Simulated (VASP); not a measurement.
Here is a VASP 6.6.1 calculation.

File INCAR:

```
ALGO     = Normal         # electronic algorithm
EDIFF    = 1E-6           # SCF threshold, eV
ENCUT    = 500            # plane-wave cutoff, eV
GGA      = PS             # functional
GGA_COMPAT= F            
ISIF     = 2              # what is computed and relaxed
ISMEAR   = -1             # smearing method
LASPH    = T              # aspherical terms in the spheres
LCHARG   = F              # write CHGCAR
LREAL    = F              # projectors in reciprocal space
LWAVE    = F              # write WAVECAR
NBANDS   = 12             # bands
NELM     = 120            # most SCF steps
PREC     = Accurate       # precision mode
SIGMA    = 0.13605693000000002 # smearing width, eV
```

KPOINTS

```
k-points
0
Gamma
  17 17 17
```

The input POSCAR:

```
Mn
1.0
   -1.3754213585      1.3754213585      1.3754213585
    1.3754213585     -1.3754213585      1.3754213585
    1.3754213585      1.3754213585     -1.3754213585
Mn
1
Direct
    0.0000000000      0.0000000000      0.0000000000
```

Potentials or basis: VASP PAW PBE potentials, release 64 (Mn_pv).

The run is started by

```sh
$ cat potpaw_PBE.64/Mn_pv/POTCAR > POTCAR
$ mpirun -np 1 vasp_std > vasp.out
```

Estimate the pressure.

0.4 GPa.

Caveat: the PAW data sets were made with another functional, which shifts forces and pressure a little; the run has no spin polarisation. Spin polarisation is off, so any magnetic state and its effect on volume and gap are missing.

Cost: the PBEsol single point behind this needed 9.7 s (wall time) on one MPI rank of Intel Xeon 6975P-C. The host was shared with other jobs, which can slow a run.
